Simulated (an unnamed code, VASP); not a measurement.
Al9H: VASP beside the unnamed code

Contents of INCAR:

```
ALGO = Normal
DIPOL = 0.5 0.5 0.300
EDIFF = 1E-7
ENCUT = 520
GGA = PE
IDIPOL = 3
ISIF = 2
ISMEAR = 0
LASPH = True
LCHARG = False
LDIPOL = True
LREAL = Auto
LWAVE = False
NBANDS = 44
NELM = 80
PREC = Accurate
SIGMA = 0.1
```

The input KPOINTS:

```
k-points
0
Gamma
  5 3 1
```

File POSCAR:

```
Al9H
1.0
    5.7070863106      0.0000000000      0.0000000000
   -1.4267715776      9.7014842380      0.0000000000
    0.0000000000      0.0000000000     22.7903703519
Al H
18 2
Direct
    0.2662216041      0.0648864163      0.1755127248
    0.7662216041      0.0648864163      0.1755127248
    0.3354806058      0.3419224231      0.2192029854
    0.8354806058      0.3419224231      0.2192029854
    0.1493324061      0.5973296244      0.2279410375
    0.6493324061      0.5973296244      0.2279410375
    0.4631842064      0.8527368258      0.2366790896
    0.9631842065      0.8527368258      0.2366790896
    0.0319772093      0.1277109169      0.2808262502
    0.5319772093      0.1277109169      0.2808262502
    0.0997917601      0.4042231294      0.3301071124
    0.5997917601      0.4042231294      0.3301071124
    0.4144000537      0.6596656514      0.3369822081
    0.9144000537      0.6596656514      0.3369822081
    0.2263076916      0.9110819252      0.3449259130
    0.7263076916      0.9110819252      0.3449259130
    0.2962427243      0.1814072004      0.3857054631
    0.7962427243      0.1814072004      0.3857054631
    0.6062643800      0.3484020156      0.4616147166
    0.6062643800      0.5008622017      0.4616147166
```

Input for the unnamed code:

```yaml
crystal:
  lattice:
    - [5.7070863106, 0.0, 0.0]
    - [-1.4267715776, 9.701484238, 0.0]
    - [0.0, 0.0, 22.7903703519]
  atoms:
    - { symbol: Al, position: [0.2662216041, 0.0648864163, 0.1755127248] }
    - { symbol: Al, position: [0.7662216041, 0.0648864163, 0.1755127248] }
    - { symbol: Al, position: [0.3354806058, 0.3419224231, 0.2192029854] }
    - { symbol: Al, position: [0.8354806058, 0.3419224231, 0.2192029854] }
    - { symbol: Al, position: [0.1493324061, 0.5973296244, 0.2279410375] }
    - { symbol: Al, position: [0.6493324061, 0.5973296244, 0.2279410375] }
    - { symbol: Al, position: [0.4631842064, 0.8527368258, 0.2366790896] }
    - { symbol: Al, position: [0.9631842065, 0.8527368258, 0.2366790896] }
    - { symbol: Al, position: [0.0319772093, 0.1277109169, 0.2808262502] }
    - { symbol: Al, position: [0.5319772093, 0.1277109169, 0.2808262502] }
    - { symbol: Al, position: [0.0997917601, 0.4042231294, 0.3301071124] }
    - { symbol: Al, position: [0.5997917601, 0.4042231294, 0.3301071124] }
    - { symbol: Al, position: [0.4144000537, 0.6596656514, 0.3369822081] }
    - { symbol: Al, position: [0.9144000537, 0.6596656514, 0.3369822081] }
    - { symbol: Al, position: [0.2263076916, 0.9110819252, 0.344925913] }
    - { symbol: Al, position: [0.7263076916, 0.9110819252, 0.344925913] }
    - { symbol: Al, position: [0.2962427243, 0.1814072004, 0.3857054631] }
    - { symbol: Al, position: [0.7962427243, 0.1814072004, 0.3857054631] }
    - { symbol: H, position: [0.60626438, 0.3484020156, 0.4616147166] }
    - { symbol: H, position: [0.60626438, 0.5008622017, 0.4616147166] }
basis:
  ecutwfc: 420
kpoints:
  mp_grid: { grid: [5, 3, 1] }
hamiltonian:
  xc: pbe
  pseudopotentials: { kind: paw, paw: { folder: soft_1 } }
scf:
  occupations: { method: gaussian, width: 0.1 }
output:
  forces: true
  eigenvalues: true
efield:
  axis: 3
  dipole_correction: true
  ramp_width: 0.04
```

Alike in both runs: task single point; functional PBE; k mesh 5 × 3 × 1; occupations gaussian, width 0.1 eV; no spin polarisation.

|  | VASP | unnamed code |
| --- | --- | --- |
| version | VASP 6.6.1 | unnamed code |
| potentials or method | VASP PAW PBE potentials, release 64 (Al, H) | scalar-relativistic, plane waves, PAW |
| plane-wave cutoff (eV) | 520 | 420 |
| valence electrons in the cell | 56 | 56 |

The unnamed code gave:

```
gap on the k mesh at the Fermi level (eV) : none
rms of the force components (eV/Å)        : 0.530
```

**Question.** What did VASP give for the same quantities?

**Answer.** gap on the k mesh at the Fermi level (eV): none; rms of the force components (eV/Å): 0.531.

Atom by atom the forces differ by 0.001 eV/Å (rms over components). A gap of «none» marks a metal or a gap that the smearing closes. The functional is the same, so the differences come from potentials, cutoffs and numerics.

Time and hardware:

- unnamed code: 70 s of wall time on 1 thread of an Arm Neoverse V1, started by `dft run input.yaml --threads 1 --pin off --max-ram 3072MiB --backend cpu --events-out ev --progress --plain --runs-dir out`.

Each run was timed once on a host shared with other jobs, which can slow it. A run may also have computed things that aren't shown. The unnamed code was a development build.
